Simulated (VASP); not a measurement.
# Sn2GeSe3: relaxation of cell and atoms with PBE

The system is Sn2GeSe3.

```
Sn Ge Se
1.0
    -3.27052    3.27052    4.58835
     3.27052   -3.27052    4.58835
     3.27052    3.27052   -4.58835
Sn Ge Se
2 1 3
Direct
  0.50000 0.00000 0.50000
  0.00000 0.50000 0.50000
  0.00000 0.00000 0.00000
  0.76549 0.76549 0.00000
  0.23451 0.23451 0.00000
  0.50000 0.50000 0.00000
```

The cell was generated, and may not be a known phase.

```json
{
  "Program": "VASP 6.6.1",
  "Task": "relaxation of cell and atoms",
  "Functional": "PBE",
  "Potentials or basis": "VASP PAW PBE potentials, release 64 (Sn_d, Ge_d, Se)",
  "Cutoff": "600 eV",
  "k mesh": "4 × 4 × 4",
  "Occupations": "gaussian, width 0.1 eV",
  "Spin": "no spin polarisation",
  "Dipole correction": "no",
  "Further INCAR settings": "ALGO = Normal; EDIFF = 1e-06; IBRION = 2; EDIFFG = -0.04; NSW = 90; ISIF = 3"
}
```

The relaxed volume is 30.07 Å³/atom, the relaxed cell is a = 6.729 Å, b = 6.729 Å, c = 6.729 Å, α = 128.74°, β = 128.74°, γ = 75.43° and the space group after relaxing (to 0.1 Å) is I4/mmm (No. 139). The energy gained by relaxing is 389.3 meV/atom, the ionic steps are 19 and the pressure after relaxing is 0.0 GPa. The largest force after relaxing is 0.016 eV/Å and the band gap on the k mesh is zero (bands 30 and 31 overlap by 1.27 eV).

Forces on the atoms (eV/Å):
```
Sn   0.000  0.000  0.000
Sn   0.000  0.000  0.000
Ge   0.000  0.000  0.000
Se   0.000  0.000 -0.016
Se   0.000  0.000  0.016
Se   0.000  0.000  0.000
```

Step by step:
```tsv
step	energy change (eV)	largest force (eV/Å)	pressure (GPa)	volume (Å³)
1	0.0000	2.2575	3.63	196.31
2	-1.5968	0.4939	-4.95	214.13
3	-1.7220	0.1872	-3.91	209.13
4	-2.2218	0.2449	-1.80	187.74
5	-2.2854	0.3063	-0.31	179.18
6	-2.2855	0.3113	-0.21	178.60
7	-2.2948	0.2113	0.11	177.69
8	-2.2960	0.1559	0.28	177.24
9	-2.3042	0.1353	0.15	178.11
10	-2.3237	0.0857	-0.17	180.75
11	-2.3073	0.2422	-0.55	186.09
12	-2.3285	0.0234	-0.35	182.52
13	-2.3343	0.0431	-0.21	181.86
14	-2.3344	0.0448	-0.19	181.78
15	-2.3353	0.0464	-0.03	181.01
16	-2.3355	0.0472	0.02	180.66
17	-2.3354	0.0477	0.17	179.97
18	-2.3355	0.0477	0.05	180.47
19	-2.3358	0.0158	0.03	180.41
```

Final structure:
```yaml
crystal:
  lattice:
    - [-2.91088, 2.91088, 5.32298]
    - [2.91088, -2.91088, 5.32298]
    - [2.91088, 2.91088, -5.32298]
  atoms:
    - { symbol: Sn, position: [0.50000, 0.00000, 0.50000] }
    - { symbol: Sn, position: [0.00000, 0.50000, 0.50000] }
    - { symbol: Ge, position: [0.00000, 0.00000, 0.00000] }
    - { symbol: Se, position: [0.77053, 0.77053, 0.00000] }
    - { symbol: Se, position: [0.22947, 0.22947, 0.00000] }
    - { symbol: Se, position: [0.50000, 0.50000, 0.00000] }
```

Levels at points of the mesh, in eV from the Fermi level:
```tsv
k point	band 28	band 29	band 30	band 31	band 32	band 33
(0.00, 0.00, 0.00)	-2.15	-0.28	0.38	0.40	0.40	0.46
(0.50, 0.00, 0.00)	-1.34	-0.97	-0.52	0.32	1.31	1.47
(0.50, 0.50, 0.00)	-0.49	-0.48	0.13	0.55	0.64	1.48
(0.50, 0.50, 0.50)	-0.87	-0.87	-0.63	-0.63	0.04	1.10
```

Run time: 26 min on 1 thread of Intel(R) Xeon(R) Platinum 8259CL CPU @ 2.50GHz (Skylake/Cascade Lake) (shared host), peak memory 0.5 GiB.

Caveat: spin-orbit coupling is left out, which moves the levels of the heavy elements.
